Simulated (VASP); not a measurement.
# Ca3Zn6As6CO in VASP: notebook, part 2 of 2

VASP 6.6.1.

## Step 3: Single point, LDA

INCAR

```
  ALGO = Normal
  EDIFF = 1E-6
  ENCUT = 520
  GGA_COMPAT = F
  ISIF = 2
  ISMEAR = -1
  LASPH = T
  LCHARG = F
  LREAL = Auto
  LWAVE = F
  NBANDS = 115
  NELM = 120
  NELMDL = -8
  PREC = Accurate
  SIGMA = 0.1
```

KPOINTS

```
k-points
0
Gamma
  2 2 1
```

POSCAR

```
Ca3Zn6As6CO
1.0
    7.1855040000      0.0000000000      0.0000000000
    0.0000000000      7.0073420000      0.0000000000
    0.0000000000      0.0000000000     17.1485520000
Ca Zn As C O
3 6 6 1 1
Direct
    0.0000000000      0.0000000000      0.0583139614
    0.5026508927     -0.0089477579      0.1777701114
    1.0008344578      0.0085624478      0.2873770333
    0.3333377867      0.3695267050      0.0583139614
    0.6666616566      0.6304673013      0.0583139614
    0.8091847141      0.3679854644      0.1781783092
    0.1861803988      0.6614348208      0.1871761534
    0.3685475647      0.3886923173      0.2733525256
    0.6698764624      0.6321512494      0.2811432709
    0.3333377867      0.7395100739      0.0583139614
    0.6666616566      0.2604839324      0.0583139614
    0.8603432689      0.7447188963      0.1681133194
    0.1647066093      0.2619110071      0.1775543498
    0.3343676380      0.7211293526      0.3112682633
    0.6678445938      0.2567735384      0.3057342684
    0.7811978116      0.7338303168      0.3880502564
    0.7374708858      0.7506555267      0.4511867824
```

Potentials or basis: VASP PAW LDA potentials, release 64 (Ca_sv, Zn, As_d, C, O).

Run with:

```
$ cat potpaw_LDA.64/Ca_sv/POTCAR potpaw_LDA.64/Zn/POTCAR potpaw_LDA.64/As_d/POTCAR potpaw_LDA.64/C/POTCAR potpaw_LDA.64/O/POTCAR > POTCAR
$ mpirun -np 1 vasp_std > vasp.out
```

OUTCAR:

```text
EDIFF = 1E-6
   ENCUT = 520
   ISIF = 2
   ISMEAR = -1
   LASPH = T
   LREAL = Auto
   NELM = 120
   NELMDL = -8
   PREC = Accurate

 ion  position               nearest neighbor table
   1  0.000  0.000  0.058-  12 2.78  13 2.99  11 3.01  10 3.01
   2  0.503  0.991  0.178-  10 2.96  11 3.02
   3  0.001  0.009  0.287-  13 2.84  12 2.94  15 2.97
   4  0.333  0.370  0.058-  13 2.49  11 2.51  10 2.59   5 3.01
   5  0.667  0.630  0.058-  12 2.47  10 2.51  11 2.59   6 2.94   4 3.01
   6  0.809  0.368  0.178-  11 2.42  15 2.53  13 2.66  12 2.67   9 2.75   5 2.94
   7  0.186  0.661  0.187-  14 2.42  12 2.43  10 2.51   8 2.75  13 2.81
   8  0.369  0.389  0.273-  13 2.37  15 2.41  14 2.43   7 2.75   9 2.76
   9  0.670  0.632  0.281-  16 2.12  12 2.50  14 2.54  15 2.66   6 2.75   8 2.76
  10  0.333  0.740  0.058-   7 2.51   5 2.51   4 2.59   2 2.96   1 3.01
  11  0.667  0.260  0.058-   6 2.42   4 2.51   5 2.59   1 3.01   2 3.02
  12  0.860  0.745  0.168-   7 2.43   5 2.47   9 2.50   6 2.67   1 2.78   3 2.94
  13  0.165  0.262  0.178-   8 2.37   4 2.49   6 2.66   7 2.81   3 2.84   1 2.99
  14  0.334  0.721  0.311-   7 2.42   8 2.43   9 2.54
  15  0.668  0.257  0.306-   8 2.41   6 2.53   9 2.66   3 2.97
  16  0.781  0.734  0.388-  17 1.13   9 2.12
  17  0.737  0.751  0.451-  16 1.13

  LATTYP: Found a simple orthorhombic cell.
 ALAT       =     7.0073420000
 B/A-ratio  =     1.0254250470
 C/A-ratio  =     2.4472263520

  Lattice vectors:

 A1 = (   0.0000000000,  -7.0073420000,   0.0000000000)
 A2 = (   7.1855040000,   0.0000000000,   0.0000000000)
 A3 = (   0.0000000000,   0.0000000000,  17.1485520000)

Analysis of symmetry for initial positions (statically):
=====================================================================
 Subroutine PRICEL returns:
 Original cell was already a primitive cell.

 Routine SETGRP: Setting up the symmetry group for a
 simple orthorhombic supercell.

 Subroutine GETGRP returns: Found  1 space group operations
 (whereof  1 operations were pure point group operations)
 out of a pool of  8 trial point group operations.

The static configuration has the point symmetry C_1 .

Analysis of symmetry for dynamics (positions and initial velocities):
=====================================================================
 Subroutine PRICEL returns:
 Original cell was already a primitive cell.

 Routine SETGRP: Setting up the symmetry group for a
 simple orthorhombic supercell.

 Subroutine GETGRP returns: Found  1 space group operations
 (whereof  1 operations were pure point group operations)
 out of a pool of  8 trial point group operations.

The dynamic configuration has the point symmetry C_1 .

 Subroutine INISYM returns: Found  1 space group operations
 (whereof  1 operations are pure point group operations),
 and found     1 'primitive' translations

----------------------------------------------------------------------------------------

                                     Primitive cell

  volume of cell :     863.4516

[... 69 lines left out ...]
 ===========================================

 Found      4 irreducible k-points:

 Following reciprocal coordinates:
            Coordinates               Weight
  0.000000  0.000000  0.000000      1.000000
  0.500000  0.000000  0.000000      1.000000
  0.000000  0.500000  0.000000      1.000000
  0.500000  0.500000  0.000000      1.000000
   k-points           NKPTS =      4   k-points in BZ     NKDIM =      4   number of bands    NBANDS=    115
   number of dos      NEDOS =    301   number of ions     NIONS =     17
   total plane-waves  NPLWV = 373248
   dimension x,y,z NGX =    54 NGY =   54 NGZ =  128
   dimension x,y,z NGXF=   108 NGYF=  108 NGZF=  256
   ions per type =               3   6   6   1   1
   NGX,Y,Z   is equivalent  to a cutoff of  12.49, 12.81, 12.41 a.u.
   NGXF,Y,Z  is equivalent  to a cutoff of  24.99, 25.62, 24.82 a.u.
 SYSTEM =  unknown system
   PREC   = accura    normal or accurate (medium, high low for compatibility)
   ISTART =      0    job   : 0-new  1-cont  2-samecut
   ICHARG =      2    charge: 1-file 2-atom 10-const
   ISPIN  =      1    spin polarized calculation?
   LNONCOLLINEAR =      F non collinear calculations
   LSORBIT =      F    spin-orbit coupling
   LASPH  =      T    aspherical Exc in radial PAW
   ENCUT  =  520.0 eV  38.22 Ry    6.18 a.u.  13.36 13.03 31.88*2*pi/ulx,y,z
   NELM   =    120;   NELMIN=  2; NELMDL= -8     # of ELM steps
   EDIFF  = 0.1E-05   stopping-criterion for ELM
   LREAL  =      T    real-space projection
   EDIFFG = 0.1E-04   stopping-criterion for IOM
   NSW    =      0    number of steps for IOM
   IBRION =     -1    ionic relax: 0-MD 1-quasi-New 2-CG
   NFREE  =      0    steps in history (QN), initial steepest desc. (CG)
   ISIF   =      2    stress and relaxation
   ISYM   =      2    0-nonsym 1-usesym 2-fastsym
   POTIM  = 0.5000    time-step for ionic-motion
   TEBEG  =    0.0;   TEEND  =   0.0 temperature during run
   PSTRESS=    0.0 pullay stress
   NELECT =     202.0000    total number of electrons
   NUPDOWN=      -1.0000    fix difference up-down
   EMIN   =  10.00;   EMAX   =-10.00  energy-range for DOS
   EFERMI =   0.00;   METHOD = LEGACY
   ISMEAR =    -1;   SIGMA  =   0.10  broadening in eV -4-tet -1-fermi 0-gaus
   EFERMI_NEDOS =   21; number of points for ismear=-14 and -15
   IALGO  =     38    algorithm
   IMIX   =      4    mixing-type and parameters
     AMIX     =   0.40;   BMIX     =  1.00
     AMIX_MAG =   1.60;   BMIX_MAG =  1.00
  volume/ion in A,a.u.               =      50.79       342.76
  Fermi-wavevector in a.u.,A,eV,Ry     =   1.008740  1.906242 13.844698  1.017557
  Thomas-Fermi vector in A             =   2.141626
   LORBIT       =      0    0 simple, 1 ext, 2 COOP (PROOUT), +10 PAW based schemes
   GGA     = CA    functional components
   LHFCALC =     F    Hartree Fock is set to
   AEXX    =    0.0000 exact exchange contribution
   IVDW    =     0    specifies the selected vdW correction
   LEPSILON=     F    determine dielectric tensor
   LRPA    =     F    only Hartree local field effects (RPA)
 non-spin polarized calculation
  energy-cutoff  :      520.00
  volume of cell :      863.45
 maximum number of plane-waves:     23294
 NGX is ok and might be reduce to    54

 number of electron     202.0000068 magnetization

 Free energy of the ion-electron system (eV)
  ---------------------------------------------------
  ext. energy  EPLUGINS =         0.00000000
  ---------------------------------------------------
  free energy    TOTEN  =       -70.16420294 eV

  energy without entropy =      -70.10361254  energy(sigma->0) =      -70.13390774

 E-fermi :  -1.4716     XC(G=0):  -5.0214

 val. band max:       -1.6459535706   @ k =   0.0000   0.0000   0.0000
 cond. band min:      -1.2210587029   @ k =   0.5000   0.0000   0.0000
 fundamental gap:      0.4248948677
 Fermi energy:        -1.4716342999

 k-point     1 :       0.0000    0.0000    0.0000
  band No.  band energies     occupation
      1     -42.7020      2.00000
      2     -42.5854      2.00000
      3     -41.8167      2.00000
      4     -36.9212      2.00000
      5     -36.9091      2.00000
      6     -36.8870      2.00000
[... 453 lines left out ...]
    112       1.1492      0.00000
    113       1.3164      0.00000
 [bands above 113 left out]

------------------------ aborting loop because EDIFF is reached ----------------------------------------

  FORCE on cell =-STRESS in cart. coord.  units (eV):
  Direction    XX          YY          ZZ          XY          YZ          ZX
  --------------------------------------------------------------------------------------
  -------------------------------------------------------------------------------------
  Total      -12.0064864    -12.9900935     -0.0102049      4.1772374      0.6566845      0.2785088
  in kB      -22.2786315    -24.1037634     -0.0189357      7.7510714      1.2185107      0.5167869
  external PRESSURE =     -15.4671102 kB  Pullay stress =       0.0000000 kB

 VOLUME and BASIS-vectors are now :
 -----------------------------------------------------------------------------
  energy-cutoff  :      520.00
  volume of cell :      863.45
      direct lattice vectors                 reciprocal lattice vectors
     7.185504000  0.000000000  0.000000000     0.139169083  0.000000000  0.000000000
     0.000000000  7.007342000  0.000000000     0.000000000  0.142707463  0.000000000
     0.000000000  0.000000000 17.148552000     0.000000000  0.000000000  0.058313961

 POSITION                                       TOTAL-FORCE (eV/Angst)
 -----------------------------------------------------------------------------------
      0.00000      0.00000      1.00000         0.189793      0.348622      0.133643
      3.61180      6.94464      3.04850        -0.015407      0.250322      0.032941
      0.00600      0.06000      4.92810        -0.096556     -0.192548      0.030861
      2.39520      2.58940      1.00000         0.806112      0.823101      0.827327
      4.79030      4.41790      1.00000        -0.831796     -0.824714      0.579775
      5.81440      2.57860      3.05550         0.174079     -0.291140      0.379875
[... 9 lines left out ...]
      5.61330      5.14220      6.65450         0.149834     -0.049709     -1.925226
      5.29910      5.26010      7.73720        -0.244823      0.077208      1.624561
 -----------------------------------------------------------------------------------
    total drift:                               -0.002358     -0.002614     -0.006629

  FREE ENERGIE OF THE ION-ELECTRON SYSTEM (eV)
  ---------------------------------------------------
  free  energy   TOTEN  =       -70.1642029444 eV

  energy  without entropy=      -70.1036125392  energy(sigma->0) =      -70.13390774
```

Run time: 12 min. Hardware: 1 thread of Intel Xeon 6975P-C (Granite Rapids), shared host; peak memory 0.78 GiB.

What came out:

- Free energy: -70.1642 eV
- Largest force: 1.932 eV/Å
- Band gap on the k mesh: 0.42 eV (least direct gap 0.53 eV)

Forces on the atoms (eV/Å):
```
Ca   0.190  0.349  0.134
Ca  -0.015  0.250  0.033
Ca  -0.097 -0.193  0.031
Zn   0.806  0.823  0.827
Zn  -0.832 -0.825  0.580
Zn   0.174 -0.291  0.380
Zn   0.379 -0.214 -0.451
Zn   0.415  0.223  0.193
Zn  -0.284 -0.457  0.140
As   0.150 -0.687 -0.405
As  -0.103  0.526 -0.716
As  -0.435 -0.046  0.384
As  -0.776 -0.245 -0.700
As   0.266  0.229  0.029
As   0.259  0.529 -0.157
C    0.150 -0.050 -1.925
O   -0.245  0.077  1.625
```

Caveat: the k points lie up to 0.45 Å⁻¹ apart; there is no dipole correction, which matters where the two faces differ.
